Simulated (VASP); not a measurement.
# Os (P6_3/mmc) in VASP: a series of runs

Os is run at these levels: r2SCAN; tasks: single point.

Program: VASP 6.6.1. These are calculated values, not measurements. Logs are shortened: lines on timing, memory, paths and dates and some standing lists are left out, and cuts for length are marked.

## (1) The cell of the first run

Symmetry: P6_3/mmc, No. 194, hexagonal system. Conventional cell: a = 2.739 Å, b = 2.739 Å, c = 4.318 Å, α = 90.00°, β = 90.00°, γ = 120.00°. Os (site symmetry -6m2) has 12 Os at 2.68 to 2.74 Å within 3.5 Å.

## (2) Single point, r2SCAN

Contents of POSCAR:

```
Os
1.0
    2.7387432615      0.0000000029      0.0000000000
   -1.3693716333      2.3718212375      0.0000000000
    0.0000000000      0.0000000000      4.3175113330
Os
2
Direct
    0.3333333333      0.6666666667      0.2500000000
    0.6666666667      0.3333333333      0.7500000000
```

Contents of INCAR.step1:

```
SYSTEM = Os
  PREC = Accurate
  ENCUT = 520
  ISMEAR = 0
  SIGMA = 0.1
  LREAL = .FALSE.
  LASPH = .TRUE.
  NELM = 100
  NBANDS = 15
  GGA = PE
  ALGO = Normal
  EDIFF = 1E-4
  LWAVE = .TRUE.
  LCHARG = .FALSE.
```

Contents of INCAR.step2:

```
SYSTEM = Os
  PREC = Accurate
  ENCUT = 520
  EDIFF = 1E-6
  ISMEAR = 0
  SIGMA = 0.1
  LREAL = .FALSE.
  LASPH = .TRUE.
  NELM = 100
  ALGO = Normal
  ISIF = 2
  LWAVE = .FALSE.
  LCHARG = .FALSE.
  METAGGA = R2SCAN
  LMIXTAU = .TRUE.
  NBANDS = 15
  ISTART = 1
```

Contents of KPOINTS:

```
regular mesh
0
G
  24 24 14
  0 0 0
```

Potentials or basis: VASP PAW PBE potentials, release 64 (Os).

On the command line:

```
$ cat potpaw_PBE.64/Os/POTCAR > POTCAR
$ cp INCAR.step1 INCAR
$ mpirun -np 1 vasp_std > vasp.out
$ cp INCAR.step2 INCAR
$ mpirun -np 1 vasp_std > vasp.out
```

OUTCAR:

```text
SYSTEM = Os
   PREC = Accurate
   ENCUT = 520
   EDIFF = 1E-6
   ISMEAR = 0
   LREAL = .FALSE.
   LASPH = .TRUE.
   NELM = 100
   ISIF = 2
   METAGGA = R2SCAN
   ISTART = 1

 ion  position               nearest neighbor table
   1  0.333  0.667  0.250-   2 2.68   2 2.68   2 2.68   2 2.68   2 2.68   2 2.68
   2  0.667  0.333  0.750-   1 2.68   1 2.68   1 2.68   1 2.68   1 2.68   1 2.68

  LATTYP: Found a hexagonal cell.
 ALAT       =     2.7387432615
 C/A-ratio  =     1.5764571268

  Lattice vectors:

 A1 = (   2.7387432615,   0.0000000029,   0.0000000000)
 A2 = (  -1.3693716333,   2.3718212375,   0.0000000000)
 A3 = (   0.0000000000,   0.0000000000,   4.3175113330)

Analysis of symmetry for initial positions (statically):
=====================================================================
 Subroutine PRICEL returns:
 Original cell was already a primitive cell.

 Routine SETGRP: Setting up the symmetry group for a
 hexagonal supercell.

 Subroutine GETGRP returns: Found 24 space group operations
 (whereof 12 operations were pure point group operations)
 out of a pool of 24 trial point group operations.

The static configuration has the point symmetry D_3d.
 The point group associated with its full space group is D_6h.

Analysis of symmetry for dynamics (positions and initial velocities):
=====================================================================
 Subroutine PRICEL returns:
 Original cell was already a primitive cell.

 Routine SETGRP: Setting up the symmetry group for a
 hexagonal supercell.

 Subroutine GETGRP returns: Found 24 space group operations
 (whereof 12 operations were pure point group operations)
 out of a pool of 24 trial point group operations.

The dynamic configuration has the point symmetry D_3d.
 The point group associated with its full space group is D_6h.

 Subroutine INISYM returns: Found 24 space group operations
 (whereof 12 operations are pure point group operations),
 and found     1 'primitive' translations

----------------------------------------------------------------------------------------

                                     Primitive cell

  volume of cell :      28.0457

  direct lattice vectors                    reciprocal lattice vectors
     2.738743261  0.000000003  0.000000000     0.365130976  0.210808468  0.000000000
    -1.369371633  2.371821237  0.000000000    -0.000000000  0.421616935  0.000000000
     0.000000000  0.000000000  4.317511333     0.000000000  0.000000000  0.231614910

  length of vectors
     2.738743261  2.738743262  4.317511333     0.421616935  0.421616935  0.231614910

[... 86 lines left out ...]
   ISIF   =      2    stress and relaxation
   ISYM   =      2    0-nonsym 1-usesym 2-fastsym
   POTIM  = 0.5000    time-step for ionic-motion
   TEBEG  =    0.0;   TEEND  =   0.0 temperature during run
   PSTRESS=    0.0 pullay stress
   NELECT =      16.0000    total number of electrons
   NUPDOWN=      -1.0000    fix difference up-down
   EMIN   =  10.00;   EMAX   =-10.00  energy-range for DOS
   EFERMI =   0.00;   METHOD = LEGACY
   ISMEAR =     0;   SIGMA  =   0.10  broadening in eV -4-tet -1-fermi 0-gaus
   EFERMI_NEDOS =   21; number of points for ismear=-14 and -15
   IALGO  =     38    algorithm
   IMIX   =      4    mixing-type and parameters
     AMIX     =   0.40;   BMIX     =  1.00
     AMIX_MAG =   1.60;   BMIX_MAG =  1.00
  volume/ion in A,a.u.               =      14.02        94.63
  Fermi-wavevector in a.u.,A,eV,Ry     =   1.357769  2.565811 25.082841  1.843537
  Thomas-Fermi vector in A             =   2.484659
   LORBIT       =      0    0 simple, 1 ext, 2 COOP (PROOUT), +10 PAW based schemes
   METAGGA = R2SCAN    functional components
   LHFCALC =     F    Hartree Fock is set to
   AEXX    =    0.0000 exact exchange contribution
   IVDW    =     0    specifies the selected vdW correction
   LEPSILON=     F    determine dielectric tensor
   LRPA    =     F    only Hartree local field effects (RPA)
 non-spin polarized calculation
 Gauss-broadening in eV      SIGMA  =   0.10
  energy-cutoff  :      520.00
  volume of cell :       28.05
 maximum number of plane-waves:       776
   NGX = 11   NGY = 11   NGZ = 17

 number of electron      15.9999999 magnetization

 Free energy of the ion-electron system (eV)
  ---------------------------------------------------
  ext. energy  EPLUGINS =         0.00000000
  ---------------------------------------------------
  free energy    TOTEN  =      -106.00801173 eV

  energy without entropy =     -106.00043323  energy(sigma->0) =     -106.00422248

 E-fermi :   9.2612     XC(G=0): -15.3754

 val. band max:        9.2600789263   @ k =   0.0000   0.0000   0.0000
 cond. band min:       9.2642939872   @ k =   0.0000   0.0000   0.3571
 fundamental gap:      0.0042150609
 Fermi energy:         9.2612440126

 k-point     1 :       0.0000    0.0000    0.0000
  band No.  band energies     occupation
      1      -2.1863      2.00000
      2       1.1134      2.00000
      3       6.0570      2.00000
      4       6.0570      2.00000
      5       6.3541      2.00000
      6       6.9270      2.00000
      7       6.9270      2.00000
      8       7.5676      2.00000
      9       7.5676      2.00000
     10       9.2601      1.01315
     11      10.9659      0.00000
     12      10.9659      0.00000
     13      18.7901      0.00000
     14      23.9955      0.00000
[... 401 lines left out ...]
      2       1.9566      2.00000
      3       2.5231      2.00000
      4       5.5036      2.00000
      5       6.0763      2.00000
      6       6.5255      2.00000
      7       7.2842      2.00000
      8      11.2913      0.00000
      9      11.7396      0.00000
     10      11.9909      0.00000
     11      13.5812      0.00000
     12      15.5011      0.00000
     13      19.0732      0.00000
     14      21.1516      0.00000
     15      21.7131      0.00000

 [... further k-points ...]
[... 5 lines left out ...]
  --------------------------------------------------------------------------------------
  -------------------------------------------------------------------------------------
  Total        0.1292376      0.1292376      0.1293456     -0.0000000     -0.0000000      0.0000000
  in kB        7.3829953      7.3829953      7.3891649     -0.0000000     -0.0000000      0.0000000
  external PRESSURE =       7.3850518 kB  Pullay stress =       0.0000000 kB

 VOLUME and BASIS-vectors are now :
 -----------------------------------------------------------------------------
  energy-cutoff  :      520.00
  volume of cell :       28.05
      direct lattice vectors                 reciprocal lattice vectors
     2.738743261  0.000000003  0.000000000     0.365130976  0.210808468  0.000000000
    -1.369371633  2.371821237  0.000000000    -0.000000000  0.421616935  0.000000000
     0.000000000  0.000000000  4.317511333     0.000000000  0.000000000  0.231614910

 POSITION                                       TOTAL-FORCE (eV/Angst)
 -----------------------------------------------------------------------------------
     -0.00000      1.58121      1.07938        -0.000000      0.000000      0.000000
      1.36937      0.79061      3.23813         0.000000     -0.000000      0.000000
 -----------------------------------------------------------------------------------
    total drift:                                0.000000     -0.000000     -0.000000

  FREE ENERGIE OF THE ION-ELECTRON SYSTEM (eV)
  ---------------------------------------------------
  free  energy   TOTEN  =      -106.0080117347 eV

  energy  without entropy=     -106.0004332345  energy(sigma->0) =     -106.00422248
```

OUTCAR.step1:

```text
SYSTEM = Os
   PREC = Accurate
   ENCUT = 520
   ISMEAR = 0
   LREAL = .FALSE.
   LASPH = .TRUE.
[... 656 lines left out ...]
     -0.00000      1.58121      1.07938        -0.000000      0.000000      0.000000
      1.36937      0.79061      3.23813         0.000000     -0.000000      0.000000
 -----------------------------------------------------------------------------------
    total drift:                                0.000000     -0.000000     -0.000000

  FREE ENERGIE OF THE ION-ELECTRON SYSTEM (eV)
  ---------------------------------------------------
  free  energy   TOTEN  =       -22.4879395008 eV

  energy  without entropy=      -22.4800967878  energy(sigma->0) =      -22.48401814
```

Wall time 3.3 min (1 thread of Intel Xeon 6975P-C (Granite Rapids), shared host); peak memory 0.29 GiB.

What came out:

* Free energy: -106.0080 eV
* Pressure: 0.7 GPa
* Band gap on the k mesh: zero (bands 8 and 9 overlap by 4.01 eV)

Levels at points of the mesh, in eV from the Fermi level:
| k point | band 5 | band 6 | band 7 | band 8 | band 9 | band 10 | band 11 | band 12 |
| --- | --- | --- | --- | --- | --- | --- | --- | --- |
| (0.00, 0.00, 0.00) | -2.91 | -2.33 | -2.33 | -1.69 | -1.69 | 0.00 | 1.70 | 1.70 |
| (0.50, 0.00, 0.00) | -3.09 | -2.72 | -1.97 | 2.04 | 2.63 | 2.77 | 4.53 | 5.91 |
| (0.00, 0.00, 0.50) | -3.42 | -3.42 | -3.42 | -3.42 | 0.88 | 0.88 | 0.88 | 0.88 |
| (0.50, 0.00, 0.50) | -1.31 | -1.31 | -0.22 | -0.22 | 2.39 | 2.39 | 3.38 | 3.38 |

Caveat: the PAW data sets were made with another functional, which shifts forces and pressure a little; spin-orbit coupling is left out, which moves the levels of the heavy elements.

## (3) Single point, r2SCAN

Contents of POSCAR:

```
Os
1.0
    2.7388710518      0.0000000029      0.0000000000
   -1.3694355284      2.3719319071      0.0000000000
    0.0000000000      0.0000000000      4.3201377592
Os
2
Direct
    0.3333333333      0.6666666667      0.2500000000
    0.6666666667      0.3333333333      0.7500000000
```

Contents of INCAR.step1:

```
SYSTEM = Os
PREC     = Accurate       ! precision mode
ENCUT    = 520            ! plane-wave cutoff, eV
ISMEAR   = -1             ! smearing method
SIGMA    = 0.15           ! smearing width, eV
LREAL    = .False.        ! projectors in reciprocal space
LASPH    = .True.         ! aspherical terms in the spheres
NELM     = 60             ! most SCF steps
NBANDS   = 15             ! bands
GGA      = PE             ! functional
ALGO     = Normal         ! electronic algorithm
EDIFF    = 1E-4           ! SCF threshold, eV
LWAVE    = .True.         ! write WAVECAR
LCHARG   = .False.        ! write CHGCAR
```

Contents of INCAR.step2:

```
SYSTEM = Os
PREC     = Accurate       ! precision mode
ENCUT    = 520            ! plane-wave cutoff, eV
EDIFF    = 1E-6           ! SCF threshold, eV
ISMEAR   = -1             ! smearing method
SIGMA    = 0.15           ! smearing width, eV
LREAL    = .False.        ! projectors in reciprocal space
LASPH    = .True.         ! aspherical terms in the spheres
NELM     = 60             ! most SCF steps
ALGO     = Normal         ! electronic algorithm
ISIF     = 2              ! what is computed and relaxed
LWAVE    = .False.        ! write WAVECAR
LCHARG   = .False.        ! write CHGCAR
METAGGA  = R2SCAN         ! meta-GGA
LMIXTAU  = .True.       
NBANDS   = 15             ! bands
ISTART   = 1
```

Contents of KPOINTS:

```
Automatic mesh
0
Gamma
  24 24 14
  0 0 0
```

Potentials or basis: VASP PAW PBE potentials, release 64 (Os).

On the command line:

```
$ cat potpaw_PBE.64/Os/POTCAR > POTCAR
$ cp INCAR.step1 INCAR
$ mpirun -np 1 vasp_std > vasp.out
$ cp INCAR.step2 INCAR
$ mpirun -np 1 vasp_std > vasp.out
```

OUTCAR:

```text
SYSTEM = Os
   PREC = Accurate
   ENCUT = 520
   EDIFF = 1E-6
   ISMEAR = -1
   LREAL = .False.
   LASPH = .True.
   NELM = 60
   ISIF = 2
   METAGGA = R2SCAN
   ISTART = 1

 ion  position               nearest neighbor table
   1  0.333  0.667  0.250-   2 2.68   2 2.68   2 2.68   2 2.68   2 2.68   2 2.68
   2  0.667  0.333  0.750-   1 2.68   1 2.68   1 2.68   1 2.68   1 2.68   1 2.68

  LATTYP: Found a hexagonal cell.
 ALAT       =     2.7388710518
 C/A-ratio  =     1.5773425172

  Lattice vectors:

[... 610 lines left out ...]
      9      11.7329      0.00000
     10      11.9762      0.00000
     11      13.5704      0.00000
     12      15.4902      0.00000
     13      19.0569      0.00000
     14      21.1414      0.00000
     15      21.6865      0.00000

 [... further k-points ...]
[... 5 lines left out ...]
  --------------------------------------------------------------------------------------
  -------------------------------------------------------------------------------------
  Total        0.1299190      0.1299190      0.1323430      0.0000000      0.0000000      0.0000000
  in kB        7.4167207      7.4167207      7.5551007      0.0000000      0.0000000      0.0000000
  external PRESSURE =       7.4628474 kB  Pullay stress =       0.0000000 kB

 VOLUME and BASIS-vectors are now :
 -----------------------------------------------------------------------------
  energy-cutoff  :      520.00
  volume of cell :       28.07
      direct lattice vectors                 reciprocal lattice vectors
     2.738871052  0.000000003  0.000000000     0.365113939  0.210798632  0.000000000
    -1.369435528  2.371931907  0.000000000    -0.000000000  0.421597263  0.000000000
     0.000000000  0.000000000  4.320137759     0.000000000  0.000000000  0.231474100

 POSITION                                       TOTAL-FORCE (eV/Angst)
 -----------------------------------------------------------------------------------
     -0.00000      1.58129      1.08003         0.000000     -0.000000      0.000000
      1.36944      0.79064      3.24010        -0.000000      0.000000      0.000000
 -----------------------------------------------------------------------------------
    total drift:                               -0.000000      0.000000     -0.000000

  FREE ENERGIE OF THE ION-ELECTRON SYSTEM (eV)
  ---------------------------------------------------
  free  energy   TOTEN  =      -106.0509301970 eV

  energy  without entropy=     -105.9628511278  energy(sigma->0) =     -106.00689066
```

It took 3.4 min on 1 thread of Intel Xeon 6975P-C (Granite Rapids), shared host; peak memory 0.29 GiB.

What came out:

* Free energy: -106.0509 eV
* Pressure: 0.7 GPa
* Band gap on the k mesh: zero (bands 8 and 9 overlap by 4.01 eV)

Caveat: the PAW data sets were made with another functional, which shifts forces and pressure a little; spin-orbit coupling is left out, which moves the levels of the heavy elements.
